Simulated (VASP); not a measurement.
## MgO: single point with LDA

Slab: MgO, a slab with vacuum.

```
Mg O
1.0
     3.12400    0.00000    0.00000
    -1.56200    2.70546    0.00000
     0.00000    0.00000   28.00000
Mg O
1 1
Cartesian
  0.0000 1.8036 14.0000
  1.5620 0.9018 14.0000
```

| Item | Value |
| --- | --- |
| Program | VASP 6.6.1 |
| Task | single point |
| Functional | LDA |
| Potentials or basis | VASP PAW LDA potentials, release 64 (Mg, O) |
| Cutoff | 520 eV |
| k mesh | 9 × 9 × 1 |
| Occupations | gaussian, width 0.02 eV |
| Spin | no spin polarisation |

```
Band gap on the k mesh : 3.80 eV, indirect (least direct gap 4.00 eV)
```

Levels at points of the mesh, in eV from the valence-band top:
```tsv
k point	band 2	band 3	band 4	band 5	band 6	band 7
(0.00, 0.00, 0.00)	-1.15	-0.20	-0.20	3.80	5.49	6.05
```

Wall time 19 s on 1 thread of Intel(R) Xeon(R) 6975P-C (Granite Rapids), with other jobs on the host, peak memory 0.26 GiB.
